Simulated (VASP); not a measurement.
# Er4Br (P4mm) in VASP: single point with PBE

Aim: the single point of Er4Br with PBE.

Program: VASP 6.6.1. These are calculated values, not measurements. Logs are shortened: lines on timing, memory, paths and dates and some standing lists are left out, and cuts for length are marked.

### 1 The cell of the first run

Symmetry: P4mm, No. 99, tetragonal system. The conventional cell has a = 4.173 Å, b = 4.173 Å, c = 11.366 Å, α = 90.00°, β = 90.00°, γ = 90.00°. Er (site symmetry 2mm) has 6 Er at 2.95 to 3.45 Å and 2 Br at 3.15 Å within 3.9 Å. Within 3.7 Å of Er (site symmetry 4mm) lie 1 Br at 2.84 Å and 1 Er at 3.42 Å. Er (site symmetry 4mm) has 9 Er at 3.42 to 4.17 Å within 4.5 Å. Br (site symmetry 4mm) has 5 Er at 2.84 to 3.15 Å within 3.7 Å.

The cell was generated, and may not be a known phase.

### 2 Single point, PBE

The input, INCAR:

```
SYSTEM = Er4Br
ALGO = Normal
EDIFF = 1E-6
ENCUT = 500
GGA = PE
GGA_COMPAT = .FALSE.
ISIF = 2
ISMEAR = 0
LASPH = .TRUE.
LCHARG = .FALSE.
LMAXMIX = 6
LREAL = .FALSE.
LWAVE = .FALSE.
NBANDS = 30
NELM = 200
PREC = Accurate
SIGMA = 0.2
```

The input, KPOINTS:

```
k-points
0
G
  4 4 2
  0 0 0
```

The input, POSCAR:

```
Er4Br
1.0
    4.1732068417      0.0000000000      0.0000000000
    0.0000000000      4.1732068417      0.0000000000
    0.0000000000      0.0000000000     11.3655359701
Er Br
4 1
Direct
    0.5000000000      0.0000000000      0.8784430197
    0.0000000000      0.5000000000      0.8784430197
    0.0000000000      0.0000000000      0.4211644361
    0.0000000000      0.0000000000      0.1202803456
    0.0000000000      0.0000000000      0.6711271790
```

Potentials or basis: VASP PAW PBE potentials, release 64 (Er_3, Br), 4f in core.

Launch:

```sh
$ cat potpaw_PBE.64/Er_3/POTCAR potpaw_PBE.64/Br/POTCAR > POTCAR
$ mpirun -np 1 vasp_std > vasp.out
```

OUTCAR:

```text
SYSTEM = Er4Br
   EDIFF = 1E-6
   ENCUT = 500
   GGA = PE
   ISIF = 2
   ISMEAR = 0
   LASPH = .TRUE.
   LREAL = .FALSE.
   NELM = 200
   PREC = Accurate

 ion  position               nearest neighbor table
   1  0.500  0.000  0.878-   2 2.95   2 2.95   2 2.95   2 2.95   5 3.15   5 3.15   4 3.45   4 3.45

   2  0.000  0.500  0.878-   1 2.95   1 2.95   1 2.95   1 2.95   5 3.15   5 3.15   4 3.45   4 3.45

   3  0.000  0.000  0.421-   5 2.84   4 3.42
   4  0.000  0.000  0.120-   3 3.42   2 3.45   1 3.45   2 3.45   1 3.45
   5  0.000  0.000  0.671-   3 2.84   2 3.15   1 3.15   2 3.15   1 3.15

  LATTYP: Found a simple tetragonal cell.
 ALAT       =     4.1732068417
 C/A-ratio  =     2.7234537854

  Lattice vectors:

 A1 = (   4.1732068417,   0.0000000000,   0.0000000000)
 A2 = (   0.0000000000,   4.1732068417,   0.0000000000)
 A3 = (   0.0000000000,   0.0000000000,  11.3655359701)

Analysis of symmetry for initial positions (statically):
=====================================================================
 Subroutine PRICEL returns:
 Original cell was already a primitive cell.

 Routine SETGRP: Setting up the symmetry group for a
 simple tetragonal supercell.

 Subroutine GETGRP returns: Found  8 space group operations
 (whereof  8 operations were pure point group operations)
 out of a pool of 16 trial point group operations.

The static configuration has the point symmetry C_4v.

Analysis of symmetry for dynamics (positions and initial velocities):
=====================================================================
 Subroutine PRICEL returns:
 Original cell was already a primitive cell.

 Routine SETGRP: Setting up the symmetry group for a
 simple tetragonal supercell.

 Subroutine GETGRP returns: Found  8 space group operations
 (whereof  8 operations were pure point group operations)
 out of a pool of 16 trial point group operations.

The dynamic configuration has the point symmetry C_4v.

 Subroutine INISYM returns: Found  8 space group operations
 (whereof  8 operations are pure point group operations),
 and found     1 'primitive' translations

----------------------------------------------------------------------------------------

                                     Primitive cell

  volume of cell :     197.9383

  direct lattice vectors                    reciprocal lattice vectors
     4.173206842  0.000000000  0.000000000     0.239623876  0.000000000  0.000000000
     0.000000000  4.173206842  0.000000000     0.000000000  0.239623876  0.000000000
     0.000000000  0.000000000 11.365535970     0.000000000  0.000000000  0.087985292

  length of vectors
     4.173206842  4.173206842 11.365535970     0.239623876  0.239623876  0.087985292

  position of ions in fractional coordinates (direct lattice)
     0.500000000  0.000000000  0.878443020
     0.000000000  0.500000000  0.878443020
     0.000000000  0.000000000  0.421164436
     0.000000000  0.000000000  0.120280346
     0.000000000  0.000000000  0.671127179

  ion indices of the primitive-cell ions
   primitive index   ion index
                 1           1
                 2           2
                 3           3
                 4           4
                 5           5

----------------------------------------------------------------------------------------

 KPOINTS: k-points

Automatic generation of k-mesh.
 Grid dimensions read from file:
 generate k-points for:    4    4    2

 Generating k-lattice:

  Cartesian coordinates                     Fractional coordinates (reciprocal lattice)
     0.059905969  0.000000000  0.000000000     0.250000000  0.000000000  0.000000000
     0.000000000  0.059905969  0.000000000     0.000000000  0.250000000  0.000000000
     0.000000000  0.000000000  0.043992646     0.000000000  0.000000000  0.500000000

  Length of vectors
     0.059905969  0.059905969  0.043992646

  Shift w.r.t. Gamma in fractional coordinates (k-lattice)
     0.000000000  0.000000000  0.000000000

 Subroutine IBZKPT returns following result:
 ===========================================

 Found     12 irreducible k-points:

 Following reciprocal coordinates:
            Coordinates               Weight
  0.000000  0.000000  0.000000      1.000000
  0.250000  0.000000  0.000000      4.000000
  0.500000  0.000000  0.000000      2.000000
  0.250000  0.250000  0.000000      4.000000
  0.500000  0.250000  0.000000      4.000000
  0.500000  0.500000  0.000000      1.000000
  0.000000  0.000000  0.500000      1.000000
  0.250000  0.000000  0.500000      4.000000
  0.500000  0.000000  0.500000      2.000000
  0.250000  0.250000  0.500000      4.000000
  0.500000  0.250000  0.500000      4.000000
  0.500000  0.500000  0.500000      1.000000
   k-points           NKPTS =     12   k-points in BZ     NKDIM =     12   number of bands    NBANDS=     30
   number of dos      NEDOS =    301   number of ions     NIONS =      5
   total plane-waves  NPLWV =  75600
   dimension x,y,z NGX =    30 NGY =   30 NGZ =   84
   dimension x,y,z NGXF=    60 NGYF=   60 NGZF=  168
   ions per type =               4   1
   NGX,Y,Z   is equivalent  to a cutoff of  11.95, 11.95, 12.29 a.u.
   NGXF,Y,Z  is equivalent  to a cutoff of  23.90, 23.90, 24.57 a.u.
 SYSTEM =  Er4Br
   PREC   = accura    normal or accurate (medium, high low for compatibility)
   ISTART =      0    job   : 0-new  1-cont  2-samecut
   ICHARG =      2    charge: 1-file 2-atom 10-const
   ISPIN  =      1    spin polarized calculation?
   LNONCOLLINEAR =      F non collinear calculations
   LSORBIT =      F    spin-orbit coupling
   LASPH  =      T    aspherical Exc in radial PAW
   ENCUT  =  500.0 eV  36.75 Ry    6.06 a.u.   7.61  7.61 20.72*2*pi/ulx,y,z
   NELM   =    200;   NELMIN=  2; NELMDL= -5     # of ELM steps
   EDIFF  = 0.1E-05   stopping-criterion for ELM
   LREAL  =      F    real-space projection
   EDIFFG = 0.1E-04   stopping-criterion for IOM
   NSW    =      0    number of steps for IOM
   IBRION =     -1    ionic relax: 0-MD 1-quasi-New 2-CG
   NFREE  =      0    steps in history (QN), initial steepest desc. (CG)
   ISIF   =      2    stress and relaxation
   ISYM   =      2    0-nonsym 1-usesym 2-fastsym
   POTIM  = 0.5000    time-step for ionic-motion
   TEBEG  =    0.0;   TEEND  =   0.0 temperature during run
   PSTRESS=    0.0 pullay stress
   NELECT =      43.0000    total number of electrons
   NUPDOWN=      -1.0000    fix difference up-down
   EMIN   =  10.00;   EMAX   =-10.00  energy-range for DOS
   EFERMI =   0.00;   METHOD = LEGACY
   ISMEAR =     0;   SIGMA  =   0.20  broadening in eV -4-tet -1-fermi 0-gaus
   EFERMI_NEDOS =   21; number of points for ismear=-14 and -15
   IALGO  =     38    algorithm
   IMIX   =      4    mixing-type and parameters
     AMIX     =   0.40;   BMIX     =  1.00
     AMIX_MAG =   1.60;   BMIX_MAG =  1.00
  volume/ion in A,a.u.               =      39.59       267.15
  Fermi-wavevector in a.u.,A,eV,Ry     =   0.984134  1.859744 13.177521  0.968520
  Thomas-Fermi vector in A             =   2.115344
   LORBIT       =      0    0 simple, 1 ext, 2 COOP (PROOUT), +10 PAW based schemes
   GGA     = PE    functional components
   LHFCALC =     F    Hartree Fock is set to
   AEXX    =    0.0000 exact exchange contribution
   IVDW    =     0    specifies the selected vdW correction
   LEPSILON=     F    determine dielectric tensor
   LRPA    =     F    only Hartree local field effects (RPA)
 non-spin polarized calculation
 Gauss-broadening in eV      SIGMA  =   0.20
  energy-cutoff  :      500.00
  volume of cell :      197.94
 maximum number of plane-waves:      5048
   NGX = 15   NGY = 15   NGZ = 41

 number of electron      42.9999993 magnetization

 Free energy of the ion-electron system (eV)
  ---------------------------------------------------
  ext. energy  EPLUGINS =         0.00000000
  ---------------------------------------------------
  free energy    TOTEN  =       -17.30441040 eV

  energy without entropy =      -17.14035538  energy(sigma->0) =      -17.22238289

 E-fermi :   1.9592     XC(G=0):  -8.3355

 val. band max:        1.9436049869   @ k =   0.0000   0.0000   0.5000
 cond. band min:       1.9683498269   @ k =   0.2500   0.0000   0.5000
 fundamental gap:      0.0247448400
 Fermi energy:         1.9591728018

 k-point     1 :       0.0000    0.0000    0.0000
  band No.  band energies     occupation
      1     -24.6224      2.00000
      2     -24.5043      2.00000
      3     -24.5043      2.00000
      4     -23.6862      2.00000
      5     -23.6862      2.00000
      6     -23.6343      2.00000
[... 22 lines left out ...]
     29       3.8775      0.00000
     30       4.1480      0.00000

 k-point     2 :       0.2500    0.0000    0.0000
  band No.  band energies     occupation
      1     -24.6204      2.00000
      2     -24.5258      2.00000
      3     -24.5027      2.00000
      4     -23.7097      2.00000
      5     -23.6815      2.00000
      6     -23.6290      2.00000
[... 22 lines left out ...]
     29       3.8868      0.00000
     30       4.0607      0.00000

 k-point     3 :       0.5000    0.0000    0.0000
  band No.  band energies     occupation
      1     -24.6185      2.00000
      2     -24.5472      2.00000
      3     -24.5011      2.00000
      4     -23.7341      2.00000
      5     -23.6780      2.00000
      6     -23.6214      2.00000
[... 22 lines left out ...]
     29       3.9378      0.00000
     30       3.9957      0.00000

 k-point     4 :       0.2500    0.2500    0.0000
  band No.  band energies     occupation
      1     -24.6185      2.00000
      2     -24.5243      2.00000
      3     -24.5239      2.00000
      4     -23.7111      2.00000
      5     -23.7051      2.00000
      6     -23.6454      2.00000
[... 220 lines left out ...]
     29       3.5525      0.00000
     30       3.6877      0.00000

 k-point    11 :       0.5000    0.2500    0.5000
  band No.  band energies     occupation
      1     -24.6166      2.00000
      2     -24.5453      2.00000
      3     -24.5223      2.00000
      4     -23.7318      2.00000
      5     -23.7053      2.00000
      6     -23.6544      2.00000
[... 22 lines left out ...]
     29       3.5086      0.00000
     30       3.8584      0.00000

 k-point    12 :       0.5000    0.5000    0.5000
  band No.  band energies     occupation
      1     -24.6146      2.00000
      2     -24.5434      2.00000
      3     -24.5434      2.00000
      4     -23.7556      2.00000
      5     -23.7294      2.00000
      6     -23.7294      2.00000
[... 22 lines left out ...]
     29       3.5291      0.00000
     30       4.6768      0.00000

------------------------ aborting loop because EDIFF is reached ----------------------------------------

  FORCE on cell =-STRESS in cart. coord.  units (eV):
  Direction    XX          YY          ZZ          XY          YZ          ZX
  --------------------------------------------------------------------------------------
  -------------------------------------------------------------------------------------
  Total        0.2141589      0.2141589      0.1552090      0.0000000      0.0000000      0.0000000
  in kB        1.7334728      1.7334728      1.2563129      0.0000000      0.0000000      0.0000000
  external PRESSURE =       1.5744195 kB  Pullay stress =       0.0000000 kB

 VOLUME and BASIS-vectors are now :
 -----------------------------------------------------------------------------
  energy-cutoff  :      500.00
  volume of cell :      197.94
      direct lattice vectors                 reciprocal lattice vectors
     4.173206842  0.000000000  0.000000000     0.239623876  0.000000000  0.000000000
     0.000000000  4.173206842  0.000000000     0.000000000  0.239623876  0.000000000
     0.000000000  0.000000000 11.365535970     0.000000000  0.000000000  0.087985292

 POSITION                                       TOTAL-FORCE (eV/Angst)
 -----------------------------------------------------------------------------------
      2.08660      0.00000      9.98398         0.000000     -0.000000     -0.034876
      0.00000      2.08660      9.98398        -0.000000      0.000000     -0.034876
      0.00000      0.00000      4.78676         0.000000     -0.000000      0.035832
      0.00000      0.00000      1.36705         0.000000     -0.000000      0.027662
      0.00000      0.00000      7.62772        -0.000000     -0.000000      0.006258
 -----------------------------------------------------------------------------------
    total drift:                                0.000000      0.000000      0.001487

  FREE ENERGIE OF THE ION-ELECTRON SYSTEM (eV)
  ---------------------------------------------------
  free  energy   TOTEN  =       -17.3044104037 eV

  energy  without entropy=      -17.1403553759  energy(sigma->0) =      -17.22238289
```

Wall time 76 s (1 thread of Intel Xeon 6975P-C (Granite Rapids), shared host); peak memory 0.28 GiB.

What came out:

* Free energy: -17.3044 eV
* Pressure: 0.2 GPa
* Largest force: 0.036 eV/Å
* Band gap on the k mesh: zero (an odd number of electrons rules out a gap without spin polarisation)

Forces in eV/Å, atoms in the order of the input:
```
Er   0.000  0.000 -0.035
Er   0.000  0.000 -0.035
Er   0.000  0.000  0.036
Er   0.000  0.000  0.028
Br   0.000  0.000  0.006
```

Caveat: the k points lie up to 0.38 Å⁻¹ apart, too coarse for converged energies and pressures of a metal; spin-orbit coupling is left out, which moves the levels of the heavy elements; the 4f electrons are frozen in the core, so they carry no moment and show no levels; an odd number of electrons without spin polarisation forces a metal; a magnetic or distorted state may lie lower; the run has no spin polarisation. Spin polarisation is off, so any magnetic state and its effect on volume and gap are missing.

The gap in the log of VASP goes by the Fermi energy; the results here count the filled bands.